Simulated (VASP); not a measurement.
# Mg17F31 (a cell with a defect) in VASP: single point with PBE

Aim: the single point of Mg17F31 (a cell with a defect) with PBE.

All numbers are computed with VASP 6.6.1; they aren't measurements. Logs are shortened: lines on timing, memory, paths and dates and some standing lists are left out, and cuts for length are marked.

## (1) The cell of the first run

The cell holds a defect, 48 atoms: a = 9.077 Å, b = 9.077 Å, c = 9.077 Å, α = 94.08°, β = 117.67°, γ = 117.67°.

## (2) Single point, PBE

INCAR

```
ALGO = Normal
EDIFF = 1E-6
ENCUT = 520
GGA = PE
GGA_COMPAT = False
ISIF = 2
ISMEAR = 0
LASPH = True
LCHARG = False
LREAL = Auto
LWAVE = False
NBANDS = 156
NELECT = 252.0
NELM = 120
PREC = Accurate
SIGMA = 0.01
```

KPOINTS

```
Automatic mesh
0
Gamma
  2 2 2
  0.5 0.5 0.5
```

POSCAR

```
Mg17F31
1.0
   -4.6975810614     -4.6975810614      6.1859837852
   -4.6975810614      4.6975810614     -6.1859837852
    4.6975810614     -4.6975810614     -6.1859837852
Mg F
17 31
Direct
    0.0637192449      0.4056995296      0.9056995296
    0.0637192449      0.1580197153      0.6580197153
   -0.0214700875      0.8708246526      0.3708246526
   -0.0214700875      0.6077052598      0.1077052598
    0.4999214806      0.3785656072      0.3741942202
    0.4999214806      0.1257272604      0.1213558733
    0.4999214806      0.8741942202      0.8785656072
    0.4999214806      0.6213558733      0.6257272604
    0.0028343868      0.4993024215      0.5035319652
    0.0024458721      0.2512229360      0.2512229360
    1.0028343868      1.0035319652     -0.0006975785
    1.0024458721      0.7512229360      0.7512229360
    0.5244461923      0.5122230962      0.0122230962
    0.5097978206      0.2497732196      0.7497732196
    0.4063576157      0.9531788079      0.4531788079
    0.5097978206      0.7600246010      0.2600246010
    0.7591675634      0.1295837817      0.6295837817
    0.8087986097      0.9130697771      0.4130697771
    0.7993991270      0.6496995635      0.1496995635
    0.8087986097      0.3957288326      0.8957288326
    0.3055637509      0.1573993611      0.1481643898
    0.3012825055      0.9006412528      0.9006412528
    0.3055637509      0.6481643898      0.6573993611
    0.3012825055      0.4006412528      0.4006412528
    0.0184267361      0.2341085242      0.0423040264
    0.0184267361      0.9761227097      0.7843182118
   -0.0091270680      0.7184229746      0.5217339534
   -0.0091270680      0.4691389786      0.2724499574
    0.4694428674      0.2316408370      0.5166895472
    0.4694428674      0.9527533203      0.2378020305
    0.5144158651      0.7317698094      0.0370880027
    0.5144158651      0.4773278625      0.7826460557
    0.2026905182      0.6094016289      0.1094016289
    0.2496973304      0.3748486652      0.8748486652
    0.2026905182      0.0932888893      0.5932888893
    0.1376003579      0.8188001789      0.3188001789
    0.7007876108      0.6003938054      0.6003938054
    0.6990559121      0.3474191866      0.3516367256
    0.7007876108      0.1003938054      0.1003938054
    0.6990559121      0.8516367256      0.8474191866
    0.0184267361      0.5423040264      0.7341085242
    0.0184267361      0.2843182118      0.4761227097
   -0.0091270680      0.0217339534      0.2184229746
   -0.0091270680      0.7724499574      0.9691389786
    0.5144158651      0.5370880027      0.2317698094
    0.5144158651      0.2826460557      0.9773278625
    0.4694428674      0.0166895472      0.7316408370
    0.4694428674      0.7378020305      0.4527533203
```

Potentials or basis: VASP PAW PBE potentials, release 64 (Mg, F).

The run is started by

```
cat potpaw_PBE.64/Mg/POTCAR potpaw_PBE.64/F/POTCAR > POTCAR
mpirun -np 1 vasp_std > vasp.out
```

OUTCAR:

```text
EDIFF = 1E-6
   ENCUT = 520
   GGA = PE
   ISIF = 2
   ISMEAR = 0
   LASPH = True
   LREAL = Auto
   NELECT = 252.0
   NELM = 120
   PREC = Accurate

 ion  position               nearest neighbor table
   1  0.064  0.406  0.906-  33 1.90  34 1.97  25 2.07  41 2.07  20 2.23  17 2.54   2 3.06   4 3.08
                            16 3.38  13 3.42   9 3.65  11 3.65
   2  0.064  0.158  0.658-  35 1.90  34 1.97  26 2.07  42 2.07  18 2.23  17 2.54   1 3.06   3 3.08
                            14 3.38  13 3.42  11 3.65   9 3.65
   3  0.979  0.871  0.371-  18 1.94  36 1.94  19 2.02  27 2.02  43 2.02  35 2.02   2 3.08   4 3.26
                            15 3.28  13 3.43  16 3.47  10 3.63  12 3.63
   4  0.979  0.608  0.108-  20 1.94  36 1.94  19 2.02  28 2.02  44 2.02  33 2.02   1 3.08   3 3.26
                            15 3.28  13 3.43  14 3.47  12 3.63  10 3.63
   5  0.500  0.379  0.374-  29 1.94  45 2.00  24 2.02  21 2.03  37 2.03  38 2.05   8 3.06   6 3.13
                            10 3.64  13 3.65  11 3.65
   6  0.500  0.126  0.121-  30 1.94  46 2.00  22 2.02  21 2.03  39 2.03  38 2.05   7 3.06   5 3.13
                            12 3.64  13 3.65  11 3.65
   7  0.500  0.874  0.879-  47 1.94  31 2.00  22 2.02  23 2.03  39 2.03  40 2.05   6 3.06   8 3.13
                            12 3.64  13 3.65   9 3.65
   8  0.500  0.621  0.626-  48 1.94  32 2.00  24 2.02  23 2.03  37 2.03  40 2.05   5 3.06   7 3.13
                            10 3.64  13 3.65   9 3.65
   9  0.003  0.499  0.504-  23 2.01  38 2.02  42 2.03  41 2.03  28 2.04  27 2.04  10 3.09  12 3.09
                             8 3.65   7 3.65   2 3.65   1 3.65
  10  0.002  0.251  0.251-  25 1.97  42 1.97  24 1.99  39 2.00  43 2.03  28 2.03   9 3.09  11 3.09
                             3 3.63   4 3.63   5 3.64   8 3.64
  11  0.003  0.004  0.999-  21 2.01  40 2.02  26 2.03  25 2.03  44 2.04  43 2.04  12 3.09  10 3.09
                             6 3.65   5 3.65   2 3.65   1 3.65
  12  0.002  0.751  0.751-  41 1.97  26 1.97  22 1.99  37 2.00  27 2.03  44 2.03  11 3.09   9 3.09
                             4 3.63   3 3.63   7 3.64   6 3.64
  13  0.524  0.512  0.012-  34 1.83  19 1.83  31 2.04  45 2.04  32 2.04  46 2.04  16 3.16  14 3.16
                             1 3.42   2 3.42   3 3.43   4 3.43   5 3.65   7 3.65   6 3.65   8 3.65
  14  0.510  0.250  0.750-  29 1.95  47 1.95  20 1.99  35 2.04  46 2.04  32 2.04  15 3.11  13 3.16
                             2 3.38  17 3.45   4 3.47
  15  0.406  0.953  0.453-  36 1.79  29 2.28  30 2.28  47 2.28  48 2.28  17 2.34  14 3.11  16 3.11
                             3 3.28   4 3.28
  16  0.510  0.760  0.260-  30 1.95  48 1.95  18 1.99  33 2.04  45 2.04  31 2.04  15 3.11  13 3.16
                             1 3.38  17 3.45   3 3.47
  17  0.759  0.130  0.630-  15 2.34   2 2.54   1 2.54  14 3.45  16 3.45
  18  0.809  0.913  0.413-   3 1.94  16 1.99   2 2.23
  19  0.799  0.650  0.150-  13 1.83   3 2.02   4 2.02
  20  0.809  0.396  0.896-   4 1.94  14 1.99   1 2.23
  21  0.306  0.157  0.148-  11 2.01   5 2.03   6 2.03
  22  0.301  0.901  0.901-  12 1.99   6 2.02   7 2.02
  23  0.306  0.648  0.657-   9 2.01   7 2.03   8 2.03
[... 23 lines left out ...]
  47  0.469  0.017  0.732-   7 1.94  14 1.95  15 2.28
  48  0.469  0.738  0.453-   8 1.94  16 1.95  15 2.28

[... 225 lines left out ...]
   IALGO  =     38    algorithm
   IMIX   =      4    mixing-type and parameters
     AMIX     =   0.40;   BMIX     =  1.00
     AMIX_MAG =   1.60;   BMIX_MAG =  1.00
  volume/ion in A,a.u.               =      11.38        76.77
  Fermi-wavevector in a.u.,A,eV,Ry     =   1.265132  2.390753 21.776933  1.600559
  Thomas-Fermi vector in A             =   2.398401
   LORBIT       =      0    0 simple, 1 ext, 2 COOP (PROOUT), +10 PAW based schemes
   GGA     = PE    functional components
   LHFCALC =     F    Hartree Fock is set to
   AEXX    =    0.0000 exact exchange contribution
   IVDW    =     0    specifies the selected vdW correction
   LEPSILON=     F    determine dielectric tensor
   LRPA    =     F    only Hartree local field effects (RPA)
 non-spin polarized calculation
 Gauss-broadening in eV      SIGMA  =   0.01
  energy-cutoff  :      520.00
  volume of cell :      546.03
 maximum number of plane-waves:     14719
 NGX is ok and might be reduce to    70

 number of electron     252.0000035 magnetization

 Free energy of the ion-electron system (eV)
  ---------------------------------------------------
  ext. energy  EPLUGINS =         0.00000000
  ---------------------------------------------------
  free energy    TOTEN  =      -234.06135266 eV

  energy without entropy =     -234.06135266  energy(sigma->0) =     -234.06135266

 E-fermi :   5.7571     XC(G=0):  -9.6467

 val. band max:        5.6370644786   @ k =  -0.2500   0.2500   0.2500
 cond. band min:       6.0621966801   @ k =  -0.2500   0.2500   0.2500
 fundamental gap:      0.4251322014
 Fermi energy:         5.7570628024

 k-point     1 :       0.2500    0.2500    0.2500
  band No.  band energies     occupation
      1     -22.5352      2.00000
      2     -22.0090      2.00000
      3     -21.8153      2.00000
      4     -21.7965      2.00000
      5     -21.7727      2.00000
      6     -21.7597      2.00000
[... 412 lines left out ...]
    137       9.6480      0.00000
    138      10.0225      0.00000
 [bands above 138 left out]

------------------------ aborting loop because EDIFF is reached ----------------------------------------

  FORCE on cell =-STRESS in cart. coord.  units (eV):
  Direction    XX          YY          ZZ          XY          YZ          ZX
  --------------------------------------------------------------------------------------
  -------------------------------------------------------------------------------------
  Total       31.4527030     31.4527030     22.8585373     14.1541737      0.0000000      0.0000000
  in kB       92.2892724     92.2892724     67.0720661     41.5315145      0.0000000      0.0000000
  external PRESSURE =      83.8835369 kB  Pullay stress =       0.0000000 kB

 VOLUME and BASIS-vectors are now :
 -----------------------------------------------------------------------------
  energy-cutoff  :      520.00
  volume of cell :      546.03
      direct lattice vectors                 reciprocal lattice vectors
    -4.697581061 -4.697581061  6.185983785    -0.106437759 -0.106437759  0.000000000
    -4.697581061  4.697581061 -6.185983785    -0.106437759  0.000000000 -0.080827887
     4.697581061 -4.697581061 -6.185983785     0.000000000 -0.106437759 -0.080827887

 POSITION                                       TOTAL-FORCE (eV/Angst)
 -----------------------------------------------------------------------------------
      2.04946     -2.64812     -7.71813        -0.001551     -0.001551     -0.011130
      2.04946     -2.64812     -4.65384        -0.001551     -0.001551      0.011130
     -6.94551     -2.24793     -1.62765        -0.006533     -0.006533      0.015313
     -6.94551     -2.24793      1.62765        -0.006533     -0.006533     -0.015313
     -2.36896     -2.32789     -1.56405         0.001172      0.005942     -0.001372
     -2.36896     -2.32789      1.56405         0.001172      0.005942      0.001372
[... 40 lines left out ...]
      1.15330     -5.56379     -1.72519        -0.008973     -0.004187      0.005801
     -3.54429     -0.86621     -4.46079        -0.008973     -0.004187     -0.005801
 -----------------------------------------------------------------------------------
    total drift:                                0.007501      0.007494      0.000027

  FREE ENERGIE OF THE ION-ELECTRON SYSTEM (eV)
  ---------------------------------------------------
  free  energy   TOTEN  =      -234.0613526619 eV

  energy  without entropy=     -234.0613526619  energy(sigma->0) =     -234.06135266
```

stdout:

```text
POSCAR found type information on POSCAR MgF
 POSCAR found :  2 types and      48 ions
 scaLAPACK will be used
 LDA part: xc-table for (Slater+PW92), standard interpolation
 POSCAR, INCAR and KPOINTS ok, starting setup
 FFT: planning ... GRIDC
 FFT: planning ... GRID_SOFT
 FFT: planning ... GRID
 WAVECAR not read
 entering main loop
 the old and the new charge density differ
 old charge density:   251.00000 new  252.00000
    0.285E+01
```

It took 19 min on 1 thread of AMD EPYC 9755, shared host; peak memory 0.7 GiB.

Results:

```yaml
Free_energy: -234.0614 eV
Largest_force: 0.040 eV/Å
```

Forces on the atoms (eV/Å):
```
Mg  -0.002 -0.002 -0.011
Mg  -0.002 -0.002  0.011
Mg  -0.007 -0.007  0.015
Mg  -0.007 -0.007 -0.015
Mg   0.001  0.006 -0.001
Mg   0.001  0.006  0.001
Mg   0.006  0.001 -0.001
Mg   0.006  0.001  0.001
Mg  -0.005 -0.002  0.000
Mg  -0.001 -0.001  0.000
Mg  -0.002 -0.005  0.000
Mg  -0.001 -0.001  0.000
Mg   0.007  0.007  0.000
Mg   0.012  0.012  0.004
Mg  -0.012 -0.012  0.000
Mg   0.012  0.012 -0.004
Mg   0.001  0.001  0.000
F   -0.001 -0.001  0.001
F   -0.005 -0.005  0.000
F   -0.001 -0.001 -0.001
F   -0.005 -0.009  0.000
F   -0.001 -0.001  0.000
F   -0.009 -0.005  0.000
F   -0.001 -0.001  0.000
F    0.001 -0.002  0.005
F    0.001 -0.002 -0.005
F    0.006 -0.001 -0.002
F    0.006 -0.001  0.002
F   -0.004 -0.009  0.006
F   -0.004 -0.009 -0.006
F   -0.007  0.000  0.006
F   -0.007  0.000 -0.006
F    0.000  0.000  0.003
F    0.012  0.012  0.000
F    0.000  0.000 -0.003
F    0.028  0.028  0.000
F    0.001  0.001  0.000
F    0.001  0.007  0.000
F    0.001  0.001  0.000
F    0.007  0.001  0.000
F   -0.002  0.001  0.005
F   -0.002  0.001 -0.005
F   -0.001  0.006 -0.002
F   -0.001  0.006  0.002
F    0.000 -0.007  0.006
F    0.000 -0.007 -0.006
F   -0.009 -0.004  0.006
F   -0.009 -0.004 -0.006
```

Caveat: the cell carries a net charge on a neutralising background, which shifts energy and pressure; the cell is charged against a uniform background, so pressure and absolute levels hang on convention.
